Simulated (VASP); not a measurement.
# ZrNb2N4 (P3m1) in VASP: relaxation of cell and atoms with PBE

Aim: the relaxation of cell and atoms of ZrNb2N4 with PBE.

Program: VASP 6.6.1. These are calculated values, not measurements. Logs are shortened: lines on timing, memory, paths and dates and some standing lists are left out, and cuts for length are marked.

## Step 1: The cell of the first run

The structure is trigonal, space group P3m1 (No. 156). The conventional cell has a = 2.888 Å, b = 2.888 Å, c = 11.566 Å, α = 90.00°, β = 90.00°, γ = 120.00°. Within 2.7 Å of Zr (site symmetry 3m) lie 4 N at 2.05 to 2.28 Å. Within 3.0 Å of Nb (site symmetry 3m) lie 6 N at 2.10 to 2.14 Å and 6 Nb at 2.89 Å and 1 Zr at 2.90 Å. Within 2.9 Å of Nb (site symmetry 3m) lie 6 N at 2.10 to 2.13 Å and 6 Nb at 2.89 Å. N (site symmetry 3m) has 1 Zr at 2.05 Å and 3 Nb at 2.13 Å and 1 N at 2.60 Å within 2.7 Å. N (site symmetry 3m) has 3 Nb at 2.14 Å and 3 Zr at 2.28 Å and 7 N at 2.62 to 2.89 Å within 2.9 Å. Within 2.9 Å of N (site symmetry 3m) lie 3 Nb at 2.10 Å and 7 N at 2.62 to 2.89 Å. N (site symmetry 3m) has 3 Nb at 2.10 Å and 7 N at 2.60 to 2.89 Å within 2.9 Å.

The cell was generated, and may not be a known phase.

## Step 2: Relaxation of cell and atoms, PBE

File INCAR:

```
SYSTEM = ZrNb2N4
PREC = Accurate
ENCUT = 600
EDIFF = 1E-7
ISMEAR = 0
SIGMA = 0.15
LREAL = .FALSE.
LASPH = .TRUE.
NELM = 120
ALGO = Normal
ISIF = 3
LWAVE = .FALSE.
LCHARG = .FALSE.
GGA = PE
IBRION = 2
NSW = 36
EDIFFG = -0.08
GGA_COMPAT = .FALSE.
NELMIN = 4
```

File KPOINTS:

```
Automatic mesh
0
G
  5 5 1
  0 0 0
```

File POSCAR:

```
ZrNb2N4
1.0
    2.8880992900      0.0000000000      0.0000000000
   -1.4440496500      2.5011673500      0.0000000000
    0.0000000000      0.0000000000     11.5656264200
Zr Nb N
1 2 4
Direct
    0.0000000000      0.0000000000      0.5224463300
    0.0000000000      0.0000000000      0.7731968200
    0.6666666700      0.3333333300      0.2312133200
    0.0000000000      0.0000000000      0.3456200100
    0.6666666700      0.3333333300      0.6571411500
    0.6666666700      0.3333333300      0.8839270500
    0.0000000000      0.0000000000      0.1204553200
```

Potentials or basis: VASP PAW PBE potentials, release 64 (Zr_sv, Nb_sv, N).

The run is started by

```
$ cat potpaw_PBE.64/Zr_sv/POTCAR potpaw_PBE.64/Nb_sv/POTCAR potpaw_PBE.64/N/POTCAR > POTCAR
$ mpirun -np 1 vasp_std > vasp.out
```

OUTCAR:

```text
SYSTEM = ZrNb2N4
   PREC = Accurate
   ENCUT = 600
   EDIFF = 1E-7
   ISMEAR = 0
   LREAL = .FALSE.
   LASPH = .TRUE.
   NELM = 120
   ISIF = 3
   GGA = PE
   IBRION = 2
   NSW = 36
   EDIFFG = -0.08
   NELMIN = 4

 ion  position               nearest neighbor table
   1  0.000  0.000  0.522-   4 2.05   5 2.28   5 2.28   5 2.28   2 2.90
   2  0.000  0.000  0.773-   6 2.10   6 2.10   6 2.10   5 2.14   5 2.14   5 2.14   1 2.90
   3  0.667  0.333  0.231-   7 2.10   7 2.10   7 2.10   4 2.13   4 2.13   4 2.13
   4  0.000  0.000  0.346-   1 2.05   3 2.13   3 2.13   3 2.13
   5  0.667  0.333  0.657-   2 2.14   2 2.14   2 2.14   1 2.28   1 2.28   1 2.28
   6  0.667  0.333  0.884-   2 2.10   2 2.10   2 2.10
   7  0.000  0.000  0.120-   3 2.10   3 2.10   3 2.10

  LATTYP: Found a hexagonal cell.
 ALAT       =     2.8880992900
 C/A-ratio  =     4.0045806112

  Lattice vectors:

 A1 = (   2.8880992900,   0.0000000000,   0.0000000000)
 A2 = (  -1.4440496500,   2.5011673500,   0.0000000000)
 A3 = (   0.0000000000,   0.0000000000,  11.5656264200)

Analysis of symmetry for initial positions (statically):
=====================================================================
 Subroutine PRICEL returns:
 Original cell was already a primitive cell.

 Routine SETGRP: Setting up the symmetry group for a
 hexagonal supercell.

 Subroutine GETGRP returns: Found  6 space group operations
 (whereof  6 operations were pure point group operations)
 out of a pool of 24 trial point group operations.

The static configuration has the point symmetry C_3v.

Analysis of symmetry for dynamics (positions and initial velocities):
=====================================================================
 Subroutine PRICEL returns:
 Original cell was already a primitive cell.

 Routine SETGRP: Setting up the symmetry group for a
 hexagonal supercell.

 Subroutine GETGRP returns: Found  6 space group operations
 (whereof  6 operations were pure point group operations)
 out of a pool of 24 trial point group operations.

The dynamic configuration has the point symmetry C_3v.

 Subroutine INISYM returns: Found  6 space group operations
 (whereof  6 operations are pure point group operations),
 and found     1 'primitive' translations

----------------------------------------------------------------------------------------

                                     Primitive cell

  volume of cell :      83.5457

  direct lattice vectors                    reciprocal lattice vectors
     2.888099290  0.000000000  0.000000000     0.346248484  0.199906656  0.000000000
    -1.444049650  2.501167350  0.000000000     0.000000000  0.399813311  0.000000000
     0.000000000  0.000000000 11.565626420     0.000000000  0.000000000  0.086463107

  length of vectors
     2.888099290  2.888099289 11.565626420     0.399813311  0.399813311  0.086463107

  position of ions in fractional coordinates (direct lattice)
     0.000000000  0.000000000  0.522446330
     0.000000000  0.000000000  0.773196820
     0.666666670  0.333333330  0.231213320
     0.000000000  0.000000000  0.345620010
     0.666666670  0.333333330  0.657141150
     0.666666670  0.333333330  0.883927050
     0.000000000  0.000000000  0.120455320

  ion indices of the primitive-cell ions
   primitive index   ion index
                 1           1
                 2           2
                 3           3
                 4           4
                 5           5
                 6           6
                 7           7

----------------------------------------------------------------------------------------

 KPOINTS: Automatic mesh

Automatic generation of k-mesh.
 Grid dimensions read from file:
 generate k-points for:    5    5    1

 Generating k-lattice:

  Cartesian coordinates                     Fractional coordinates (reciprocal lattice)
     0.069249697  0.039981331  0.000000000     0.200000000  0.000000000  0.000000000
     0.000000000  0.079962662  0.000000000     0.000000000  0.200000000  0.000000000
     0.000000000  0.000000000  0.086463107     0.000000000  0.000000000  1.000000000

  Length of vectors
     0.079962662  0.079962662  0.086463107

  Shift w.r.t. Gamma in fractional coordinates (k-lattice)
     0.000000000  0.000000000  0.000000000

 Subroutine IBZKPT returns following result:
 ===========================================

 Found      5 irreducible k-points:

 Following reciprocal coordinates:
            Coordinates               Weight
  0.000000  0.000000  0.000000      1.000000
  0.200000  0.000000  0.000000      6.000000
  0.400000 -0.000000  0.000000      6.000000
  0.200000  0.200000  0.000000      6.000000
  0.400000  0.200000  0.000000      6.000000
   k-points           NKPTS =      5   k-points in BZ     NKDIM =      5   number of bands    NBANDS=     34
   number of dos      NEDOS =    301   number of ions     NIONS =      7
   total plane-waves  NPLWV =  55296
   dimension x,y,z NGX =    24 NGY =   24 NGZ =   96
   dimension x,y,z NGXF=    48 NGYF=   48 NGZF=  192
   ions per type =               1   2   4
   NGX,Y,Z   is equivalent  to a cutoff of  13.81, 13.81, 13.80 a.u.
   NGXF,Y,Z  is equivalent  to a cutoff of  27.63, 27.63, 27.60 a.u.
 SYSTEM =  ZrNb2N4
   PREC   = accura    normal or accurate (medium, high low for compatibility)
   ISTART =      0    job   : 0-new  1-cont  2-samecut
   ICHARG =      2    charge: 1-file 2-atom 10-const
   ISPIN  =      1    spin polarized calculation?
   LNONCOLLINEAR =      F non collinear calculations
   LSORBIT =      F    spin-orbit coupling
   LASPH  =      T    aspherical Exc in radial PAW
   ENCUT  =  600.0 eV  44.10 Ry    6.64 a.u.   5.77  5.77 23.10*2*pi/ulx,y,z
   NELM   =    120;   NELMIN=  4; NELMDL= -5     # of ELM steps
   EDIFF  = 0.1E-06   stopping-criterion for ELM
   LREAL  =      F    real-space projection
   EDIFFG = -.8E-01   stopping-criterion for IOM
   NSW    =     36    number of steps for IOM
   IBRION =      2    ionic relax: 0-MD 1-quasi-New 2-CG
   NFREE  =      1    steps in history (QN), initial steepest desc. (CG)
   ISIF   =      3    stress and relaxation
   ISYM   =      2    0-nonsym 1-usesym 2-fastsym
   POTIM  = 0.5000    time-step for ionic-motion
   TEBEG  =    0.0;   TEEND  =   0.0 temperature during run
   PSTRESS=    0.0 pullay stress
   NELECT =      58.0000    total number of electrons
   NUPDOWN=      -1.0000    fix difference up-down
   EMIN   =  10.00;   EMAX   =-10.00  energy-range for DOS
   EFERMI =   0.00;   METHOD = LEGACY
   ISMEAR =     0;   SIGMA  =   0.15  broadening in eV -4-tet -1-fermi 0-gaus
   EFERMI_NEDOS =   21; number of points for ismear=-14 and -15
   IALGO  =     38    algorithm
   IMIX   =      4    mixing-type and parameters
     AMIX     =   0.40;   BMIX     =  1.00
     AMIX_MAG =   1.60;   BMIX_MAG =  1.00
  volume/ion in A,a.u.               =      11.94        80.54
  Fermi-wavevector in a.u.,A,eV,Ry     =   1.449582  2.739313 28.589763  2.101288
  Thomas-Fermi vector in A             =   2.567292
   LORBIT       =      0    0 simple, 1 ext, 2 COOP (PROOUT), +10 PAW based schemes
   GGA     = PE    functional components
   LHFCALC =     F    Hartree Fock is set to
   AEXX    =    0.0000 exact exchange contribution
   IVDW    =     0    specifies the selected vdW correction
   LEPSILON=     F    determine dielectric tensor
   LRPA    =     F    only Hartree local field effects (RPA)
 conjugate gradient relaxation of ions
 non-spin polarized calculation
 Gauss-broadening in eV      SIGMA  =   0.15
  energy-cutoff  :      600.00
  volume of cell :       83.55
 maximum number of plane-waves:      2800
 NGX is ok and might be reduce to    24
   NGX = 11   NGY = 11   NGZ = 47

--------------------------------------- Ionic step        1  -------------------------------------------

 number of electron      57.9999998 magnetization

 Free energy of the ion-electron system (eV)
  ---------------------------------------------------
  ext. energy  EPLUGINS =         0.00000000
  ---------------------------------------------------
  free energy    TOTEN  =       -64.10612723 eV

  energy without entropy =      -64.05959359  energy(sigma->0) =      -64.08286041

------------------------ aborting loop because EDIFF is reached ----------------------------------------

  FORCE on cell =-STRESS in cart. coord.  units (eV):
  Direction    XX          YY          ZZ          XY          YZ          ZX
  --------------------------------------------------------------------------------------
  -------------------------------------------------------------------------------------
  Total       16.6486276     16.6486275     -3.4703713     -0.0000000      0.0000000      0.0000000
  in kB      319.2750562    319.2750552    -66.5522119     -0.0000006      0.0000000      0.0000000
  external PRESSURE =     190.6659665 kB  Pullay stress =       0.0000000 kB
[... 313 lines left out ...]
  energy  without entropy=      -66.2475303063  energy(sigma->0) =      -66.28540056

--------------------------------------- Ionic step        9  -------------------------------------------

 number of electron      57.9999996 magnetization

 Free energy of the ion-electron system (eV)
  ---------------------------------------------------
  ext. energy  EPLUGINS =         0.00000000
  ---------------------------------------------------
  free energy    TOTEN  =       -66.32394668 eV

  energy without entropy =      -66.24741589  energy(sigma->0) =      -66.28568129

 E-fermi :   8.0238     XC(G=0): -11.3167

 val. band max:        7.9579583255   @ k =   0.2000   0.2000   0.0000
 cond. band min:       8.0736831926   @ k =   0.4000   0.2000   0.0000
 fundamental gap:      0.1157248672
 Fermi energy:         8.0237506970

 k-point     1 :       0.0000    0.0000    0.0000
  band No.  band energies     occupation
      1     -47.7481      2.00000
      2     -47.6591      2.00000
      3     -40.6083      2.00000
      4     -23.9143      2.00000
      5     -23.7509      2.00000
      6     -23.4867      2.00000
[... 26 lines left out ...]
     33      10.5124      0.00000
     34      10.5124      0.00000

 k-point     2 :       0.2000    0.0000    0.0000
  band No.  band energies     occupation
      1     -47.7158      2.00000
      2     -47.6266      2.00000
      3     -40.5582      2.00000
      4     -23.8716      2.00000
      5     -23.7712      2.00000
      6     -23.7335      2.00000
[... 26 lines left out ...]
     33       9.8877      0.00000
     34      10.5553      0.00000

 k-point     3 :       0.4000   -0.0000    0.0000
  band No.  band energies     occupation
      1     -47.6631      2.00000
      2     -47.5734      2.00000
      3     -40.4757      2.00000
      4     -24.2409      2.00000
      5     -24.1786      2.00000
      6     -23.7638      2.00000
[... 26 lines left out ...]
     33      10.5804      0.00000
     34      11.1593      0.00000

 k-point     4 :       0.2000    0.2000    0.0000
  band No.  band energies     occupation
      1     -47.6733      2.00000
      2     -47.5836      2.00000
      3     -40.4917      2.00000
      4     -24.0878      2.00000
      5     -24.0228      2.00000
      6     -23.7798      2.00000
[... 26 lines left out ...]
     33      10.3505      0.00000
     34      10.8293      0.00000

 k-point     5 :       0.4000    0.2000    0.0000
  band No.  band energies     occupation
      1     -47.6467      2.00000
      2     -47.5569      2.00000
      3     -40.4500      2.00000
      4     -24.2271      2.00000
      5     -24.1659      2.00000
      6     -23.8409      2.00000
[... 60 lines left out ...]
  FREE ENERGIE OF THE ION-ELECTRON SYSTEM (eV)
  ---------------------------------------------------
  free  energy   TOTEN  =       -66.3239466814 eV

  energy  without entropy=      -66.2474158901  energy(sigma->0) =      -66.28568129

 reached required accuracy - stopping structural energy minimisation
```

It took 5.8 min on 1 thread of Intel Xeon (Emerald Rapids), shared host; peak memory 0.24 GiB.

What came out:

```yaml
Free_energy: -66.3239 eV
Relaxed_volume: 13.36 Å³/atom
Relaxed_cell: a = 3.099 Å, b = 3.099 Å, c = 11.246 Å, α = 90.00°, β = 90.00°, γ = 120.00°
Space_group_after_relaxing_to_0.1_Å: P3m1 (No. 156)
Energy_gained_by_relaxing: 316.8 meV/atom
Ionic_steps: 9
Pressure_after_relaxing: 0.0 GPa
Largest_force_after_relaxing: 0.050 eV/Å
Band_gap_on_the_k_mesh: zero (bands 29 and 30 overlap by 0.06 eV)
```

Forces on the atoms (eV/Å):
```
Zr   0.000  0.000 -0.023
Nb   0.000  0.000 -0.005
Nb   0.000  0.000  0.050
N    0.000  0.000 -0.026
N    0.000  0.000 -0.007
N    0.000  0.000 -0.029
N    0.000  0.000  0.040
```

The path:
```tsv
step	energy change (eV)	largest force (eV/Å)	pressure (GPa)	volume (Å³)
1	0.0000	6.0301	19.07	83.55
2	-1.6733	1.9207	-11.08	101.33
3	-2.1074	1.5558	-4.03	94.76
4	-2.1331	0.9861	6.70	91.28
5	-2.2102	0.3763	1.39	92.87
6	-2.2102	0.3507	1.50	92.83
7	-2.2131	0.3200	-1.00	93.95
8	-2.2171	0.1251	0.06	93.46
9	-2.2178	0.0504	-0.05	93.55
```

Final structure:
```xyz
7
Lattice="3.0993 0.0000 0.0000 -1.5497 2.6841 0.0000 0.0000 0.0000 11.2462" Properties=species:S:1:pos:R:3 pbc="T T T"
Zr    0.0000    0.0000    5.8690
Nb    0.0000    0.0000    8.8775
Nb    1.5497    0.8947    2.4921
N    -1.5497    2.6841    3.8356
N     1.5497    0.8947    7.3400
N     1.5497    0.8947    9.8304
N     0.0000    0.0000    1.4996
```

Levels at points of the mesh, in eV from the Fermi level:
| k point | band 25 | band 26 | band 27 | band 28 | band 29 | band 30 | band 31 | band 32 | band 33 | band 34 |
| --- | --- | --- | --- | --- | --- | --- | --- | --- | --- | --- |
| (0.00, 0.00, 0.00) | -2.82 | -2.15 | -2.15 | -1.70 | 0.11 | 0.98 | 0.98 | 2.39 | 2.49 | 2.49 |

Caveat: the k points lie up to 0.56 Å⁻¹ apart in the final cell; the relaxation stopped at a loose force limit of 0.08 eV/Å, so its end isn't a converged minimum.

The gap in the log of VASP goes by the Fermi energy; the results here count the filled bands.